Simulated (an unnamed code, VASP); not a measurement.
**YTi: VASP beside the unnamed code**

The input INCAR:

```
SYSTEM = YTi
  PREC = Accurate
  ENCUT = 550
  EDIFF = 1E-6
  ISMEAR = -1
  SIGMA = 0.05
  LREAL = .FALSE.
  LASPH = .TRUE.
  NELM = 300
  ALGO = All
  ISIF = 2
  LWAVE = .FALSE.
  LCHARG = .FALSE.
  GGA = PE
  NBANDS = 18
  GGA_COMPAT = .FALSE.
  ISEARCH = 1
  KPAR = 4
```

The input KPOINTS:

```
Automatic mesh
0
G
  8 8 8
  0 0 0
```

File POSCAR:

```
YTi
1.0
    3.5902818391      0.0000000000      0.0000000000
    0.0000000000      3.5902818391      0.0000000000
    0.0000000000      0.0000000000      3.5902818391
Y Ti
1 1
Direct
    0.5000000000      0.5000000000      0.5000000000
    0.0000000000      0.0000000000      0.0000000000
```

input.yaml

```yaml
crystal:
  lattice:
    - [3.5902818391, 0.0, 0.0]
    - [0.0, 3.5902818391, 0.0]
    - [0.0, 0.0, 3.5902818391]
  atoms:
    - { symbol: "Y", position: [0.5, 0.5, 0.5] }
    - { symbol: Ti, position: [0.0, 0.0, 0.0] }
kpoints:
  mp_grid: { grid: [8, 8, 8] }
scf:
  occupations: { method: fermi_dirac, width: 0.05 }
hamiltonian:
  xc: pbe
  pseudopotentials: { kind: all_electron, lapw: { basis_error: 0.0005 } }
output:
  forces: true
  stress: true
  eigenvalues: true
```

Change from the starting cell: volume scaled by 1.02.

Alike in both runs: task single point; functional PBE; k mesh 8 × 8 × 8; occupations fermi-dirac, width 0.05 eV; no spin polarisation.

|  | VASP | unnamed code |
| --- | --- | --- |
| version | VASP 6.6.1 | unnamed code |
| potentials or method | VASP PAW PBE potentials, release 64 (Y_sv, Ti_sv), cutoff 550 eV | all-electron LAPW, scalar-relativistic |

The unnamed code gave:

| Property | Result |
| --- | --- |
| gap on the k mesh at the Fermi level (eV) | none |
| pressure (GPa) | 2.3 |

Problem. What did VASP give for the same quantities?

Solution. gap on the k mesh at the Fermi level (eV): none; pressure (GPa): 2.1.

A gap of «none» marks a metal or a gap that the smearing closes. The unnamed code ran all-electron here, and VASP with PAW potentials.

How long it took:

- unnamed code: 8.7 s of wall time on 1 thread of an Arm Neoverse V2, started by `dft run input.yaml --threads 1 --pin off --max-ram 3072MiB --backend cpu --events-out ev --progress --plain --runs-dir out`.

Each run was timed once on a host shared with other jobs, which can slow it. A run may also have computed things that aren't shown. The unnamed code was a development build. These times show the scale of the cost.
